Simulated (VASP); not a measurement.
A run of VASP 6.6.1 is set up as follows.

The input POSCAR:

```
C
1.0
    2.4600000000      0.0000000000      0.0000000000
   -1.2300000000      2.1304224933      0.0000000000
    0.0000000000      0.0000000000     20.0000000000
C
2
Direct
    0.3333333333      0.6666666667      0.5000000000
    0.6666666667      0.3333333333      0.5000000000
```

Contents of INCAR.step1:

```
PREC = Accurate ; ENCUT = 520
EDIFF = 1E-5 ; ISMEAR = -1
SIGMA = 0.01 ; LREAL = F
LASPH = T ; NELM = 80
ALGO = Normal ; ISIF = 2
LWAVE = T ; LCHARG = F
LDIPOL = T ; IDIPOL = 3
DIPOL = 0.5 0.5 0.500 ; NBANDS = 11
GGA = PE ; KPAR = 4
```

The input INCAR.step2:

```
PREC = Accurate ; ENCUT = 520
EDIFF = 1E-7 ; ISMEAR = -1
SIGMA = 0.01 ; LREAL = F
LASPH = T ; NELM = 80
ALGO = Normal ; ISIF = 2
LWAVE = F ; LCHARG = F
LDIPOL = T ; IDIPOL = 3
DIPOL = 0.5 0.5 0.500 ; GGA = PE
LHFCALC = T ; HFSCREEN = 0.2079
PRECFOCK = Normal ; NBANDS = 11
ISTART = 1 ; KPAR = 4
```

KPOINTS

```
regular mesh
0
Gamma
  24 24 1
```

Potentials or basis: VASP PAW PBE potentials, release 64 (C).

Command:

```console
$ cat potpaw_PBE.64/C/POTCAR > POTCAR
$ cp INCAR.step1 INCAR
$ mpirun -np 4 vasp_std > vasp.out
$ cp INCAR.step2 INCAR
$ mpirun -np 4 vasp_std > vasp.out
```

Q: Predict the band gap on the k mesh.

A: Zero (filled and empty bands touch).

Run time: the HSE06 single point behind this (2 atoms in its input) took 68 min (wall time) on 4 MPI ranks of Intel Xeon Platinum 8488C (Sapphire Rapids). The host was shared with other jobs.
